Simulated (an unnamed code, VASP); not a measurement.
## Cs: VASP beside the unnamed code

```
CELL_PARAMETERS angstrom
0.00000 3.21951 3.21951
3.21951 0.00000 3.21951
3.21951 3.21951 0.00000
ATOMIC_POSITIONS crystal
Cs 0.00000 0.00000 0.00000
Cs 0.25000 0.25000 0.25000
```

Alike in both runs: task relaxation of cell and atoms; functional PBE; k mesh 11 × 11 × 11; occupations fermi-dirac, width 0.05 eV; no spin polarisation.

```csv
,VASP,unnamed code
version,VASP 6.6.1,unnamed code
potentials or method,"VASP PAW PBE potentials, release 64 (Cs_sv)","PAW with the unnamed code's default frozen-core files, scalar-relativistic"
plane-wave cutoff (eV),600,420
valence electrons in the cell,18,18
```

The unnamed code gave:

```
relaxed volume (Å³/atom)                                                      : 188.50
relaxed length of the cell vector where the two differ most in proportion (Å) : 8.109
```

Q: Which values does VASP return?

A: Relaxed volume (Å³/atom): 167.12; relaxed length of the cell vector where the two differ most in proportion (Å): 7.790.

One of these differences is far larger than is usual between the two programs; its cause wasn't traced.

Neither program's run includes spin-orbit coupling. Noted on VASP's run: the volume moved by over 15 %.

Cost of the runs:

- unnamed code: 152 s of wall time on 1 thread of an Intel Xeon Platinum 8259CL (Skylake/Cascade Lake), started by `dft run input.yaml --threads 1 --pin off --max-ram 2048MiB --backend cpu --events-out ev --progress --plain --runs-dir out`.

Each run was timed once on a shared host, so it is rough. The unnamed code's time covers its whole relaxation, of 22 steps. The unnamed code was a development build.
